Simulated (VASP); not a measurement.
# InSe: single point with PBEsol+D3(BJ)

The system is InSe, a slab with vacuum.

```
Se In
1.0
     3.87741    0.00000    0.00000
    -1.93870    3.35794    0.00000
     0.00000    0.00000   28.76000
Se In
2 2
Direct
  0.66667 0.33333 0.26854
  0.66667 0.33333 0.45712
  0.33333 0.66667 0.31517
  0.33333 0.66667 0.41067
```

```yaml
Program: VASP 6.6.1
Task: single point
Functional: PBEsol
Dispersion: D3(BJ)
Potentials_or_basis: VASP PAW PBE potentials, release 64 (Se, In_d)
Cutoff: 400 eV
k_mesh: 12 × 12 × 1
Occupations: gaussian, width 0.04 eV
Spin: no spin polarisation
```

* Largest force: 0.063 eV/Å
* Band gap on the k mesh: 2.11 eV
* Dispersion energy per atom: -0.216 eV

Forces on the atoms (eV/Å):
```
Se   0.000  0.000 -0.025
Se   0.000  0.000  0.063
In   0.000  0.000  0.011
In   0.000  0.000 -0.050
```

Levels at points of the mesh, in eV from the valence-band top:
```csv
k point,band 15,band 16,band 17,band 18,band 19,band 20,band 21,band 22,band 23,band 24
"(0.00, 0.00, 0.00)",-0.15,-0.08,-0.08,0.00,0.00,2.11,3.35,5.61,5.61,5.77
"(0.50, 0.00, 0.00)",-2.59,-1.57,-1.27,-1.08,-0.97,2.42,2.60,4.26,4.67,5.60
```

It took 5 min on 1 thread of Intel(R) Xeon(R) Processor (Emerald Rapids), on a shared host, peak memory 0.42 GiB.

Caveat: the PAW data sets were made with another functional, which shifts forces and pressure a little; spin-orbit coupling is left out, which moves the levels of the heavy elements.
